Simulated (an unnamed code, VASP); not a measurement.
## TiSe: VASP beside the unnamed code

Contents of POSCAR:

```
TiSe
1.0
    0.0000000000      3.1030036500      3.1030036500
    3.1030036500      0.0000000000      3.1030036500
    3.1030036500      3.1030036500      0.0000000000
Ti Se
1 1
Direct
    0.0000000000      0.0000000000      0.0000000000
    0.2500000000      0.2500000000      0.2500000000
```

The input INCAR.step1:

```
SYSTEM = TiSe
PREC = Accurate
ENCUT = 550
ISMEAR = 0
SIGMA = 0.05
LREAL = .FALSE.
LASPH = .TRUE.
NELM = 200
ISPIN = 2
MAGMOM = 1.79 -0.06
LMAXMIX = 4
NBANDS = 20
GGA = PE
ALGO = Normal
EDIFF = 1E-5
LWAVE = .TRUE.
LCHARG = .FALSE.
GGA_COMPAT = .FALSE.
```

Contents of INCAR.step2:

```
SYSTEM = TiSe
PREC = Accurate
ENCUT = 550
EDIFF = 1E-6
ISMEAR = 0
SIGMA = 0.05
LREAL = .FALSE.
LASPH = .TRUE.
NELM = 200
ALGO = Normal
ISIF = 2
LWAVE = .FALSE.
LCHARG = .TRUE.
ISPIN = 2
MAGMOM = 1.79 -0.06
LORBIT = 11
LMAXMIX = 4
METAGGA = R2SCAN
LMIXTAU = .TRUE.
LELF = .TRUE.
LVHAR = .TRUE.
NBANDS = 20
ISTART = 1
GGA_COMPAT = .FALSE.
```

KPOINTS

```
regular mesh
0
G
  5 5 5
  0 0 0
```

Input for the unnamed code:

```yaml
crystal:
  lattice:
    - [0.0, 3.10300365, 3.10300365]
    - [3.10300365, 0.0, 3.10300365]
    - [3.10300365, 3.10300365, 0.0]
  atoms:
    - { symbol: Ti, position: [0.0, 0.0, 0.0], spin: 2.0 }
    - { symbol: Se, position: [0.25, 0.25, 0.25] }
basis:
  ecutwfc: 500
  ecutrho_ratio: 4
kpoints:
  mp_grid: { grid: [5, 5, 5] }
hamiltonian:
  xc: r2scan
  hubbard:
    sites:
      - { site: 0, l: d, u_eff: 0.0, starting_ns: [{ spin: up, occupation_matrix: s0up }, { spin: down, occupation_matrix: s0down }] }
    occupation_matrices:
      s0up:
        matrix:
          - [0.97, 0.0, 0.0, 0.0, 0.0]
          - [0.0, 0.02, 0.0, 0.0, 0.0]
          - [0.0, 0.0, 0.02, 0.0, 0.0]
          - [0.0, 0.0, 0.0, 0.97, 0.0]
          - [0.0, 0.0, 0.0, 0.0, 0.02]
      s0down:
        matrix:
          - [0.02, 0.0, 0.0, 0.0, 0.0]
          - [0.0, 0.02, 0.0, 0.0, 0.0]
          - [0.0, 0.0, 0.02, 0.0, 0.0]
          - [0.0, 0.0, 0.0, 0.02, 0.0]
          - [0.0, 0.0, 0.0, 0.0, 0.02]
    ns_hold: { iters: 10 }
scf:
  occupations: { method: gaussian, width: 0.05 }
  lower_state_search: "off"
  max_iter: 150
output:
  forces: true
  stress: true
  eigenvalues: true
  populations: true
  hubbard: { sites: [{ site: 0, l: d }] }
  write_density: true
  write_potential: true
  elf: true
  volumetric_format: npy
magnetization:
  spin_polarized: true
```

Alike in both runs: task single point; functional r2SCAN; k mesh 5 × 5 × 5; occupations gaussian, width 0.05 eV; collinear spin.

|  | VASP | unnamed code |
| --- | --- | --- |
| version | VASP 6.6.1 | unnamed code |
| potentials or method | VASP PAW PBE potentials, release 64 (Ti_sv, Se) | scalar-relativistic, plane waves, PAW |
| plane-wave cutoff (eV) | 550 | 500 |
| valence electrons in the cell | 18 | 28 |

The unnamed code gave:

```
gap on the k mesh at the Fermi level (eV)                     : 0.18
least direct gap on the mesh (eV)                             : 0.20
pressure (GPa)                                                : -4.5
net moment per atom (μB)                                      : 1.00
size of the moment on the site where the two differ most (μB) : 1.63
```

Q: Estimate VASP's values.

A: gap on the k mesh at the Fermi level (eV): 0.15; least direct gap on the mesh (eV): 0.17; pressure (GPa): -4.4; net moment per atom (μB): 1.00; size of the moment on the site where the two differ most (μB): 1.67.

VASP's potentials were made for PBE, not for r2SCAN. Site moments also hang on the region over which each program counts them. VASP's potentials hold 18 valence electrons a cell and the unnamed code's 28, so a difference there can come from the potentials and not from the codes. The unnamed code's warnings: stability check not made.

Cost of the runs:

- unnamed code: 24 s of wall time on 2 threads of an Arm Neoverse N1, started by `dft run input.yaml --threads 2 --pin off --max-ram 3072MiB --backend cpu --events-out ev --progress --plain --runs-dir out`.

Each time is that of a single run on a shared host, so it is rough. A time includes anything else that the run computed. The unnamed code was a development build. These times show the scale of the cost.
